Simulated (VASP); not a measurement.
# B5N6 in VASP: relaxation of the atoms with PBE+D3(BJ)

Aim: the relaxation of the atoms of B5N6 with PBE+D3(BJ).

All numbers are computed with VASP 6.6.1; they aren't measurements. Logs are shortened: lines on timing, memory, paths and dates and some standing lists are left out, and cuts for length are marked.

## (1) The cell of the first run

The cell holds a slab with vacuum, 11 atoms: a = 2.506 Å, b = 2.506 Å, c = 32.234 Å, α = 90.00°, β = 90.00°, γ = 120.00°.

## (2) Relaxation of the atoms, PBE+D3(BJ), collinear spin

Contents of INCAR:

```
SYSTEM = B5N6
PREC     = Accurate       ! precision mode
ENCUT    = 520            ! plane-wave cutoff, eV
EDIFF    = 1E-6           ! SCF threshold, eV
ISMEAR   = 0              ! smearing method
SIGMA    = 0.05           ! smearing width, eV
LREAL    = .False.        ! projectors in reciprocal space
LASPH    = .True.         ! aspherical terms in the spheres
NELM     = 150            ! most SCF steps
ALGO     = Normal         ! electronic algorithm
ISIF     = 2              ! what is computed and relaxed
LWAVE    = .False.        ! write WAVECAR
LCHARG   = .False.        ! write CHGCAR
ISPIN    = 2              ! spin polarisation
MAGMOM   = 0 0 0 0 0 0 0 0 0 0 3 ! initial moments
LORBIT   = 11             ! projections on sites
LDIPOL   = .True.       
IDIPOL   = 3            
DIPOL    = 0.5 0.5 0.492
GGA      = PE             ! functional
IVDW     = 12             ! dispersion correction
IBRION   = 2              ! ionic algorithm
NSW      = 90             ! ionic steps
EDIFFG   = -0.03          ! ionic threshold
KPAR     = 4
```

Contents of KPOINTS:

```
regular mesh
0
Gamma
  12 12 1
  0 0 0
```

Contents of POSCAR:

```
B5N6
1.0
    2.5064381480      0.0000000000      0.0000000000
   -1.2532190740      2.1706391092      0.0000000000
    0.0000000000      0.0000000000     32.2336921101
B N
5 6
Selective dynamics
Direct
    0.6666666667      0.3333333333      0.2636992366  F F F
    0.3333333333      0.6666666667      0.3663378985  F F F
    0.6666666667      0.3333333333      0.4689765604  T T T
    0.3333333333      0.6666666667      0.5716152223  T T T
    0.6666666667      0.3333333333      0.6742538842  T T T
    0.3333333333      0.6666666667      0.2636992366  F F F
    0.6666666667      0.3333333333      0.3663378985  F F F
    0.3333333333      0.6666666667      0.4689765604  T T T
    0.6666666667      0.3333333333      0.5716152223  T T T
    0.3333333333      0.6666666667      0.6742538842  T T T
    0.3333333333      0.6666666667      0.7183071685  T T T
```

Potentials or basis: VASP PAW PBE potentials, release 64 (B, N).

Run with:

```
cat potpaw_PBE.64/B/POTCAR potpaw_PBE.64/N/POTCAR > POTCAR
mpirun -np 4 vasp_std > vasp.out
```

OUTCAR:

```text
SYSTEM = B5N6
   PREC = Accurate
   ENCUT = 520
   EDIFF = 1E-6
   ISMEAR = 0
   LREAL = .False.
   LASPH = .True.
   NELM = 150
   ISIF = 2
   ISPIN = 2
   LORBIT = 11
   GGA = PE
   IVDW = 12
   IBRION = 2
   NSW = 90
   EDIFFG = -0.03
 IVDW          = 12

 ion  position               nearest neighbor table
   1  0.667  0.333  0.264-   6 1.45   6 1.45   6 1.45
   2  0.333  0.667  0.366-   7 1.45   7 1.45   7 1.45
   3  0.667  0.333  0.469-   8 1.45   8 1.45   8 1.45
   4  0.333  0.667  0.572-   9 1.45   9 1.45   9 1.45
   5  0.667  0.333  0.674-  10 1.45  10 1.45  10 1.45
   6  0.333  0.667  0.264-   1 1.45   1 1.45   1 1.45
   7  0.667  0.333  0.366-   2 1.45   2 1.45   2 1.45
   8  0.333  0.667  0.469-   3 1.45   3 1.45   3 1.45
   9  0.667  0.333  0.572-   4 1.45   4 1.45   4 1.45
  10  0.333  0.667  0.674-  11 1.42   5 1.45   5 1.45   5 1.45
  11  0.333  0.667  0.718-  10 1.42

  LATTYP: Found a hexagonal cell.
 ALAT       =     2.5064381480
 C/A-ratio  =    12.8603580886

  Lattice vectors:

 A1 = (   2.5064381480,   0.0000000000,   0.0000000000)
 A2 = (  -1.2532190740,   2.1706391092,   0.0000000000)
 A3 = (   0.0000000000,   0.0000000000,  32.2336921101)

Analysis of symmetry for initial positions (statically):
=====================================================================
 Subroutine PRICEL returns:
 Original cell was already a primitive cell.

 Routine SETGRP: Setting up the symmetry group for a
 hexagonal supercell.

 Subroutine GETGRP returns: Found  6 space group operations
 (whereof  6 operations were pure point group operations)
 out of a pool of 24 trial point group operations.

The static configuration has the point symmetry C_3v.

Analysis of symmetry for dynamics (positions and initial velocities):
=====================================================================
 Subroutine PRICEL returns:
 Original cell was already a primitive cell.

 Routine SETGRP: Setting up the symmetry group for a
 hexagonal supercell.

 Subroutine GETGRP returns: Found  6 space group operations
 (whereof  6 operations were pure point group operations)
 out of a pool of 24 trial point group operations.

The dynamic configuration has the point symmetry C_3v.

Analysis of constrained symmetry for selective dynamics:
=====================================================================
 Subroutine PRICEL returns:
 Original cell was already a primitive cell.

 Routine SETGRP: Setting up the symmetry group for a
 hexagonal supercell.

 Subroutine GETGRP returns: Found  6 space group operations
 (whereof  6 operations were pure point group operations)
 out of a pool of 24 trial point group operations.

The constrained configuration has the point symmetry C_3v.

Analysis of structural, dynamic, and magnetic symmetry:
=====================================================================
 Subroutine PRICEL returns:
 Original cell was already a primitive cell.

 Routine SETGRP: Setting up the symmetry group for a
 hexagonal supercell.

 Subroutine GETGRP returns: Found  6 space group operations
 (whereof  6 operations were pure point group operations)
 out of a pool of 24 trial point group operations.

The overall configuration has the point symmetry C_3v.

 Subroutine INISYM returns: Found  6 space group operations
 (whereof  6 operations are pure point group operations),
 and found     1 'primitive' translations

----------------------------------------------------------------------------------------

                                     Primitive cell

  volume of cell :     175.3697

  direct lattice vectors                    reciprocal lattice vectors
     2.506438148  0.000000000  0.000000000     0.398972542  0.230346905  0.000000000
    -1.253219074  2.170639109  0.000000000     0.000000000  0.460693809  0.000000000
     0.000000000  0.000000000 32.233692110     0.000000000  0.000000000  0.031023440

  length of vectors
     2.506438148  2.506438148 32.233692110     0.460693809  0.460693809  0.031023440

  position of ions in fractional coordinates (direct lattice)
     0.666666667  0.333333333  0.263699237
     0.333333333  0.666666667  0.366337898
     0.666666667  0.333333333  0.468976560
     0.333333333  0.666666667  0.571615222
     0.666666667  0.333333333  0.674253884
[... 79 lines left out ...]
   ICHARG =      2    charge: 1-file 2-atom 10-const
   ISPIN  =      2    spin polarized calculation?
   LNONCOLLINEAR =      F non collinear calculations
   LSORBIT =      F    spin-orbit coupling
   LASPH  =      T    aspherical Exc in radial PAW
   ENCUT  =  520.0 eV  38.22 Ry    6.18 a.u.   4.66  4.66 59.93*2*pi/ulx,y,z
   NELM   =    150;   NELMIN=  2; NELMDL= -5     # of ELM steps
   EDIFF  = 0.1E-05   stopping-criterion for ELM
   LREAL  =      F    real-space projection
   EDIFFG = -.3E-01   stopping-criterion for IOM
   NSW    =     90    number of steps for IOM
   IBRION =      2    ionic relax: 0-MD 1-quasi-New 2-CG
   NFREE  =      1    steps in history (QN), initial steepest desc. (CG)
   ISIF   =      2    stress and relaxation
   ISYM   =      2    0-nonsym 1-usesym 2-fastsym
   POTIM  = 0.5000    time-step for ionic-motion
   TEBEG  =    0.0;   TEEND  =   0.0 temperature during run
   PSTRESS=    0.0 pullay stress
   NELECT =      45.0000    total number of electrons
   NUPDOWN=      -1.0000    fix difference up-down
   EMIN   =  10.00;   EMAX   =-10.00  energy-range for DOS
   EFERMI =   0.00;   METHOD = LEGACY
   ISMEAR =     0;   SIGMA  =   0.05  broadening in eV -4-tet -1-fermi 0-gaus
   EFERMI_NEDOS =   21; number of points for ismear=-14 and -15
   IALGO  =     38    algorithm
   IMIX   =      4    mixing-type and parameters
     AMIX     =   0.40;   BMIX     =  1.00
     AMIX_MAG =   1.60;   BMIX_MAG =  1.00
  volume/ion in A,a.u.               =      15.94       107.59
  Fermi-wavevector in a.u.,A,eV,Ry     =   1.040305  1.965892 14.724701  1.082235
  Thomas-Fermi vector in A             =   2.174875
   LORBIT       =     11    0 simple, 1 ext, 2 COOP (PROOUT), +10 PAW based schemes
   GGA     = PE    functional components
   LHFCALC =     F    Hartree Fock is set to
   AEXX    =    0.0000 exact exchange contribution
   IVDW    =    12    specifies the selected vdW correction
   LEPSILON=     F    determine dielectric tensor
   LRPA    =     F    only Hartree local field effects (RPA)
 conjugate gradient relaxation of ions
 spin polarized calculation
 Gauss-broadening in eV      SIGMA  =   0.05
  energy-cutoff  :      520.00
  volume of cell :      175.37
 maximum number of plane-waves:      4775
 NGX is ok and might be reduce to    20

--------------------------------------- Ionic step        1  -------------------------------------------

 number of electron      44.9999998 magnetization       0.0004484

 Free energy of the ion-electron system (eV)
  ---------------------------------------------------
  ext. energy  EPLUGINS =         0.00000000
  ---------------------------------------------------
  free energy    TOTEN  =       -90.26876693 eV

  energy without entropy =      -90.26754155  energy(sigma->0) =      -90.26815424

------------------------ aborting loop because EDIFF is reached ----------------------------------------

 Edisp (eV)   -1.44713

 E8    (eV) :    -0.4285
[... 34 lines left out ...]
  FREE ENERGIE OF THE ION-ELECTRON SYSTEM (eV)
  ---------------------------------------------------
  free  energy   TOTEN  =       -91.7158987190 eV

  energy  without entropy=      -91.7146733402  energy(sigma->0) =      -91.71528603

 dipolmoment           0.000000      0.000000     -0.171451 electrons x Angstroem

--------------------------------------- Ionic step        2  -------------------------------------------

 number of electron      44.9999998 magnetization       0.0010572

 number of electron      44.9999998 magnetization      -0.0046582
[... 89 lines left out ...]
  FREE ENERGIE OF THE ION-ELECTRON SYSTEM (eV)
  ---------------------------------------------------
  free  energy   TOTEN  =       -92.0080803218 eV

  energy  without entropy=      -92.0070124571  energy(sigma->0) =      -92.00754639

[... ionic steps 4 to 9 ...]

--------------------------------------- Ionic step       10  -------------------------------------------

 number of electron      44.9999998 magnetization      -0.0000001

------------------------ aborting loop because EDIFF is reached ----------------------------------------
[... 93 lines left out ...]
--------------------------------------- Ionic step       12  -------------------------------------------

 number of electron      44.9999998 magnetization      -0.0000000

 dipolmoment           0.000000      0.000000      0.077994 electrons x Angstroem

 Free energy of the ion-electron system (eV)
  ---------------------------------------------------
  ext. energy  EPLUGINS =         0.00000000
  ---------------------------------------------------
  free energy    TOTEN  =       -90.70773281 eV

  energy without entropy =      -90.70697134  energy(sigma->0) =      -90.70735208

 E-fermi :   0.8794     XC(G=0):  -5.9076

 val. band max:        0.8446361528   @ k =   0.1667   0.1667   0.0000
 cond. band min:       1.0050529765   @ k =   0.5000  -0.0000   0.0000
 fundamental gap:      0.1604168236
 Fermi energy:         0.8793887588

 spin component 1

 k-point     1 :       0.0000    0.0000    0.0000
  band No.  band energies     occupation
      1     -22.7714      1.00000
      2     -19.6828      1.00000
      3     -19.6043      1.00000
      4     -19.5101      1.00000
      5     -19.4372      1.00000
      6     -14.7232      1.00000
[... 616 lines left out ...]
     29       7.1535      0.00000
     30       9.0377      0.00000
 Fermi energy:         0.8793887588

 spin component 2

 k-point     1 :       0.0000    0.0000    0.0000
  band No.  band energies     occupation
      1     -22.7714      1.00000
      2     -19.6828      1.00000
      3     -19.6043      1.00000
      4     -19.5101      1.00000
      5     -19.4372      1.00000
      6     -14.7232      1.00000
[... 616 lines left out ...]
     29       7.1535      0.00000
     30       9.0377      0.00000

------------------------ aborting loop because EDIFF is reached ----------------------------------------

 vacuum level on the upper side and lower side of the slab       (xc-potential included)         1.098        -1.444

 Edisp (eV)   -1.42576

 E8    (eV) :    -0.4222

  FORCE on cell =-STRESS in cart. coord.  units (eV):
  Direction    XX          YY          ZZ          XY          YZ          ZX
  --------------------------------------------------------------------------------------
  -------------------------------------------------------------------------------------
  Total       3.27721     3.27721    -0.11500    -0.00000     0.00000     0.00000
  in kB      29.94060    29.94060    -1.05064    -0.00000     0.00000     0.00000
  external pressure =       19.61 kB  Pullay stress =        0.00 kB
[... 26 lines left out ...]
  FREE ENERGIE OF THE ION-ELECTRON SYSTEM (eV)
  ---------------------------------------------------
  free  energy   TOTEN  =       -92.1334892965 eV

  energy  without entropy=      -92.1327278179  energy(sigma->0) =      -92.13310856

 reached required accuracy - stopping structural energy minimisation

 vacuum level on the upper side and lower side of the slab         6.375         3.784

 total charge

# of ion       s       p       d       tot
------------------------------------------
    1        0.743   1.423   0.000   2.166
    2        0.743   1.422   0.000   2.165
    3        0.743   1.422   0.000   2.165
    4        0.743   1.423   0.000   2.166
    5        0.663   1.379   0.000   2.042
    6        1.225   2.794   0.000   4.019
    7        1.225   2.796   0.000   4.021
    8        1.225   2.796   0.000   4.021
    9        1.225   2.795   0.000   4.020
   10        1.261   2.690   0.000   3.951
   11        1.392   2.100   0.000   3.492
--------------------------------------------------
tot         11.190  23.039   0.000  34.230

 magnetization (x)

# of ion       s       p       d       tot
------------------------------------------
    1        0.000   0.000   0.000   0.000
    2        0.000  -0.000   0.000  -0.000
    3        0.000   0.000   0.000   0.000
    4        0.000  -0.000   0.000   0.000
    5        0.000   0.000   0.000   0.000
    6       -0.000  -0.000   0.000  -0.000
    7        0.000  -0.000   0.000   0.000
    8       -0.000   0.000   0.000   0.000
    9        0.000  -0.000   0.000  -0.000
   10       -0.000   0.000   0.000  -0.000
   11       -0.000   0.000   0.000  -0.000
--------------------------------------------------
tot         -0.000   0.000   0.000   0.000
```

Run time: 10 min. Hardware: 4 MPI ranks of Intel Xeon Platinum 8559C (Emerald Rapids), shared host; peak memory 0.46 GiB.

Results:

```
Free energy                                           : -92.1335 eV
Energy gained by relaxing                             : 38.0 meV/atom
Ionic steps                                           : 12
Net moment                                            : 0.00 μB per cell
Valence electrons inside the program's atomic spheres : B 2.17, 2.04 (each value once); N 4.02, 3.95, 3.49 (each value once)
Dispersion energy per atom                            : -0.130 eV
```

The path:
| step | energy change (eV) | largest force on free atoms (eV/Å) | pressure (GPa) |
| --- | --- | --- | --- |
| 1 | 0.0000 | 3.5817 | 4.24 |
| 2 | -0.2169 | 1.0847 | 1.19 |
| 3 | -0.2922 | 1.0789 | 2.10 |
| 4 | -0.3596 | 0.7711 | 2.02 |
| 5 | -0.3950 | 0.5853 | 1.88 |
| 6 | -0.3958 | 0.6240 | 1.81 |
| 7 | -0.4117 | 0.3612 | 2.20 |
| 8 | -0.4123 | 0.2058 | 2.12 |
| 9 | -0.4159 | 0.1614 | 2.07 |
| 10 | -0.4173 | 0.1149 | 2.02 |
| 11 | -0.4169 | 0.1611 | 1.87 |
| 12 | -0.4176 | 0.0076 | 1.96 |

Final structure:
```yaml
crystal:
  lattice:
    - [2.50644, 0.00000, 0.00000]
    - [-1.25322, 2.17064, 0.00000]
    - [0.00000, 0.00000, 32.23369]
  atoms:
    - { symbol: B, position: [0.66667, 0.33333, 0.26370] }
    - { symbol: B, position: [0.33333, 0.66667, 0.36634] }
    - { symbol: B, position: [0.66667, 0.33333, 0.46898] }
    - { symbol: B, position: [0.33333, 0.66667, 0.57162] }
    - { symbol: B, position: [0.66667, 0.33333, 0.67977] }
    - { symbol: N, position: [0.33333, 0.66667, 0.26370] }
    - { symbol: N, position: [0.66667, 0.33333, 0.36634] }
    - { symbol: N, position: [0.33333, 0.66667, 0.46898] }
    - { symbol: N, position: [0.66667, 0.33333, 0.57163] }
    - { symbol: N, position: [0.33333, 0.66667, 0.66879] }
    - { symbol: N, position: [0.33333, 0.66667, 0.71824] }
```
